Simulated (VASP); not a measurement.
# HoAuF4 (I4/mmm) in VASP: single point with PBE

Aim: the single point of HoAuF4 with PBE.

Program: VASP 6.6.1. These are calculated values, not measurements. Logs are shortened: lines on timing, memory, paths and dates and some standing lists are left out, and cuts for length are marked.

**1. The cell of the first run**

It takes space group I4/mmm (No. 139, tetragonal). Conventional cell: a = 6.216 Å, b = 6.216 Å, c = 5.920 Å, α = 90.00°, β = 90.00°, γ = 90.00°. Within 3.9 Å of Ho (site symmetry 4/mmm) lie 2 Au at 2.96 Å and 16 F at 3.28 to 3.60 Å. Within 2.7 Å of Au (site symmetry 4/mmm) lie 4 F at 2.06 Å. Within 2.7 Å of F (site symmetry m2m) lie 1 Au at 2.06 Å and 1 F at 2.10 Å.

The cell was built from a structure type or drawn by symmetry, and may not be a known phase.

**2. Single point, PBE**

Contents of INCAR:

```
SYSTEM = HoAuF4
PREC     = Accurate       ! precision mode
ENCUT    = 600            ! plane-wave cutoff, eV
EDIFF    = 1E-6           ! SCF threshold, eV
ISMEAR   = 0              ! smearing method
SIGMA    = 0.15           ! smearing width, eV
LREAL    = .FALSE.        ! projectors in reciprocal space
LASPH    = .TRUE.         ! aspherical terms in the spheres
NELM     = 200            ! most SCF steps
ALGO     = Normal         ! electronic algorithm
ISIF     = 2              ! what is computed and relaxed
LWAVE    = .FALSE.        ! write WAVECAR
LCHARG   = .TRUE.         ! write CHGCAR
GGA      = PE             ! functional
LELF     = .TRUE.         ! ELF
LVHAR    = .TRUE.       
NBANDS   = 33             ! bands
GGA_COMPAT= .FALSE.      
LMAXMIX  = 6              ! l up to which the mixer works
```

Contents of KPOINTS:

```
regular mesh
0
G
  3 3 3
  0 0 0
```

Contents of POSCAR:

```
HoAuF4
1.0
   -3.1080947434      3.1080947434      2.9599840886
    3.1080947434     -3.1080947434      2.9599840886
    3.1080947434      3.1080947434     -2.9599840886
Ho Au F
1 1 4
Direct
    0.5000000000      0.5000000000      0.0000000000
    0.0000000000      0.0000000000      0.0000000000
    0.0000000000      0.3308742427      0.3308742427
    0.0000000000      0.6691257573      0.6691257573
    0.3308742427      0.0000000000      0.3308742427
    0.6691257573      0.0000000000      0.6691257573
```

Potentials or basis: VASP PAW PBE potentials, release 64 (Ho_3, Au, F), 4f in core.

The run is started by

```bash
cat potpaw_PBE.64/Ho_3/POTCAR potpaw_PBE.64/Au/POTCAR potpaw_PBE.64/F/POTCAR > POTCAR
mpirun -np 1 vasp_std > vasp.out
```

OUTCAR:

```text
SYSTEM = HoAuF4
   PREC = Accurate
   ENCUT = 600
   EDIFF = 1E-6
   ISMEAR = 0
   LREAL = .FALSE.
   LASPH = .TRUE.
   NELM = 200
   ISIF = 2
   GGA = PE

 ion  position               nearest neighbor table
   1  0.500  0.500  0.000-   2 2.96   2 2.96
   2  0.000  0.000  0.000-   3 2.06   4 2.06   5 2.06   6 2.06   1 2.96   1 2.96
   3  0.000  0.331  0.331-   2 2.06
   4  0.000  0.669  0.669-   2 2.06
   5  0.331  0.000  0.331-   2 2.06
   6  0.669  0.000  0.669-   2 2.06

  LATTYP: Found a body centered tetragonal cell.
 ALAT       =     6.2161894868
 C/A-ratio  =     0.9523468018

  Lattice vectors:

 A1 = (  -3.1080947434,   3.1080947434,   2.9599840886)
 A2 = (   3.1080947434,  -3.1080947434,   2.9599840886)
 A3 = (   3.1080947434,   3.1080947434,  -2.9599840886)

Analysis of symmetry for initial positions (statically):
=====================================================================
 Subroutine PRICEL returns:
 Original cell was already a primitive cell.

 Routine SETGRP: Setting up the symmetry group for a
 body centered tetragonal supercell.

 Subroutine GETGRP returns: Found 16 space group operations
 (whereof 16 operations were pure point group operations)
 out of a pool of 16 trial point group operations.

The static configuration has the point symmetry D_4h.

Analysis of symmetry for dynamics (positions and initial velocities):
=====================================================================
 Subroutine PRICEL returns:
 Original cell was already a primitive cell.

 Routine SETGRP: Setting up the symmetry group for a
 body centered tetragonal supercell.

 Subroutine GETGRP returns: Found 16 space group operations
 (whereof 16 operations were pure point group operations)
 out of a pool of 16 trial point group operations.

The dynamic configuration has the point symmetry D_4h.

 Subroutine INISYM returns: Found 16 space group operations
 (whereof 16 operations are pure point group operations),
 and found     1 'primitive' translations

----------------------------------------------------------------------------------------

                                     Primitive cell

[... 77 lines left out ...]
   ENCUT  =  600.0 eV  44.10 Ry    6.64 a.u.  10.58 10.58 10.58*2*pi/ulx,y,z
   NELM   =    200;   NELMIN=  2; NELMDL= -5     # of ELM steps
   EDIFF  = 0.1E-05   stopping-criterion for ELM
   LREAL  =      F    real-space projection
   EDIFFG = 0.1E-04   stopping-criterion for IOM
   NSW    =      0    number of steps for IOM
   IBRION =     -1    ionic relax: 0-MD 1-quasi-New 2-CG
   NFREE  =      0    steps in history (QN), initial steepest desc. (CG)
   ISIF   =      2    stress and relaxation
   ISYM   =      2    0-nonsym 1-usesym 2-fastsym
   POTIM  = 0.5000    time-step for ionic-motion
   TEBEG  =    0.0;   TEEND  =   0.0 temperature during run
   PSTRESS=    0.0 pullay stress
   NELECT =      48.0000    total number of electrons
   NUPDOWN=      -1.0000    fix difference up-down
   EMIN   =  10.00;   EMAX   =-10.00  energy-range for DOS
   EFERMI =   0.00;   METHOD = LEGACY
   ISMEAR =     0;   SIGMA  =   0.15  broadening in eV -4-tet -1-fermi 0-gaus
   EFERMI_NEDOS =   21; number of points for ismear=-14 and -15
   IALGO  =     38    algorithm
   IMIX   =      4    mixing-type and parameters
     AMIX     =   0.40;   BMIX     =  1.00
     AMIX_MAG =   1.60;   BMIX_MAG =  1.00
  volume/ion in A,a.u.               =      19.06       128.64
  Fermi-wavevector in a.u.,A,eV,Ry     =   1.225677  2.316193 20.439808  1.502284
  Thomas-Fermi vector in A             =   2.360706
   LORBIT       =      0    0 simple, 1 ext, 2 COOP (PROOUT), +10 PAW based schemes
   GGA     = PE    functional components
   LHFCALC =     F    Hartree Fock is set to
   AEXX    =    0.0000 exact exchange contribution
   IVDW    =     0    specifies the selected vdW correction
   LEPSILON=     F    determine dielectric tensor
   LRPA    =     F    only Hartree local field effects (RPA)
 non-spin polarized calculation
 Gauss-broadening in eV      SIGMA  =   0.15
  energy-cutoff  :      600.00
  volume of cell :      114.38
 maximum number of plane-waves:      3843
 NGX is ok and might be reduce to    42
   NGX = 21   NGY = 21   NGZ = 21

 number of electron      48.0000003 magnetization

 Free energy of the ion-electron system (eV)
  ---------------------------------------------------
  ext. energy  EPLUGINS =         0.00000000
  ---------------------------------------------------
  free energy    TOTEN  =       -22.08892058 eV

  energy without entropy =      -22.03385362  energy(sigma->0) =      -22.06138710

 E-fermi :   2.3030     XC(G=0):  -8.8030

 val. band max:        2.2348809135   @ k =   0.3333  -0.0000   0.0000
 cond. band min:       2.3262005514   @ k =   0.3333   0.3333   0.0000
 fundamental gap:      0.0913196379
 Fermi energy:         2.3029625137

 k-point     1 :       0.0000    0.0000    0.0000
  band No.  band energies     occupation
      1     -25.1786      2.00000
      2     -25.1786      2.00000
      3     -24.8632      2.00000
      4     -21.4807      2.00000
      5     -21.2121      2.00000
      6     -20.5437      2.00000
[... 205 lines left out ...]
     32       7.6072      0.00000
     33       7.6072      0.00000

------------------------ aborting loop because EDIFF is reached ----------------------------------------

  FORCE on cell =-STRESS in cart. coord.  units (eV):
  Direction    XX          YY          ZZ          XY          YZ          ZX
  --------------------------------------------------------------------------------------
  -------------------------------------------------------------------------------------
  Total        0.4811944      0.4811944     -0.2543067      0.0000000      0.0000000      0.0000000
  in kB        6.7405186      6.7405186     -3.5623003      0.0000000      0.0000000      0.0000000
  external PRESSURE =       3.3062456 kB  Pullay stress =       0.0000000 kB

 VOLUME and BASIS-vectors are now :
 -----------------------------------------------------------------------------
  energy-cutoff  :      600.00
  volume of cell :      114.38
      direct lattice vectors                 reciprocal lattice vectors
    -3.108094743  3.108094743  2.959984089     0.000000000  0.160870257  0.168919827
     3.108094743 -3.108094743  2.959984089     0.160870257  0.000000000  0.168919827
     3.108094743  3.108094743 -2.959984089     0.160870257  0.160870257  0.000000000

 POSITION                                       TOTAL-FORCE (eV/Angst)
 -----------------------------------------------------------------------------------
      0.00000      0.00000      2.95998         0.000000      0.000000      0.000000
      0.00000      0.00000      0.00000        -0.000000      0.000000     -0.000000
      2.05678      0.00000      0.00000         0.033318      0.000000      0.000000
      4.15941      0.00000      0.00000        -0.033318      0.000000      0.000000
      0.00000      2.05678      0.00000         0.000000      0.033318      0.000000
      0.00000      4.15941      0.00000         0.000000     -0.033318      0.000000
 -----------------------------------------------------------------------------------
    total drift:                               -0.000000     -0.000000      0.000000

  FREE ENERGIE OF THE ION-ELECTRON SYSTEM (eV)
  ---------------------------------------------------
  free  energy   TOTEN  =       -22.0889205796 eV

  energy  without entropy=      -22.0338536248  energy(sigma->0) =      -22.06138710
```

stdout:

```text
POSCAR found type information on POSCAR HoAuF
 POSCAR found :  3 types and       6 ions
 scaLAPACK will be used
 LDA part: xc-table for (Slater+PW92), standard interpolation
 POSCAR, INCAR and KPOINTS ok, starting setup
 FFT: planning ... GRIDC
 FFT: planning ... GRID_SOFT
 FFT: planning ... GRID
 WAVECAR not read
 entering main loop
```

Wall time 64 s (1 thread of Intel Xeon Platinum 8259CL at 2.50GHz (Skylake/Cascade Lake), shared host); peak memory 0.25 GiB.

Results:

- Free energy: -22.0889 eV
- Pressure: 0.3 GPa
- Largest force: 0.033 eV/Å
- Band gap on the k mesh: zero (bands 24 and 25 overlap by 0.91 eV)

Forces on the atoms (eV/Å):
```
Ho   0.000  0.000  0.000
Au   0.000  0.000  0.000
F    0.033  0.000  0.000
F   -0.033  0.000  0.000
F    0.000  0.033  0.000
F    0.000 -0.033  0.000
```

Stress tensor (GPa, compression positive):
```
 0.67  0.00  0.00
 0.00  0.67  0.00
 0.00  0.00 -0.36
```

Caveat: the k points lie up to 0.49 Å⁻¹ apart, too coarse for converged energies and pressures of a metal; spin-orbit coupling is left out, which moves the levels of the heavy elements; the 4f electrons are frozen in the core, so they carry no moment and show no levels; the run has no spin polarisation. Spin polarisation is off, so any magnetic state and its effect on volume and gap are missing.
